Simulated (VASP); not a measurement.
Runs of VASP 6.6.1 on O. The structure is that of space group Pm-3m (No. 221), or close to it. The cells are those of the table. 

```tsv
task	cell	cutoff (eV)	gap on the mesh (eV)	pressure (GPa)
electric field gradients	a = 2.023 Å, 1 atom	520	none	-6.6
single point	a = 1.970 Å, 1 atom	520	none	7.3
single point	a = 1.997 Å, 1 atom	520	none	-0.4
single point	a = 2.010 Å, 1 atom	520	none	(a)
relaxation of cell and atoms	relaxed from a = 2.232 Å, 1 atom	600	none	0.0
single point	a = 1.984 Å, 1 atom	520	none	3.3
electric field gradients	a = 1.997 Å, 1 atom	520	none	-0.4
```

Alike in all rows: level PBE; potentials or basis VASP PAW PBE potentials, release 64 (O); no spin polarisation; k mesh 18 × 18 × 18; smearing fermi-dirac 0.03 eV.

**Question.** Fill in the values left out.

**Answer.** (a) -3.6.

A gap of «none» marks levels without a gap at the run's occupations.

Time and hardware: 7 timed runs behind this needed 2.6 to 61 s of wall time each (median 3.1 s), on one MPI rank of AMD EPYC 7R13 or Intel Xeon 6975P-C (Granite Rapids). The hosts were shared, so the times are rough.
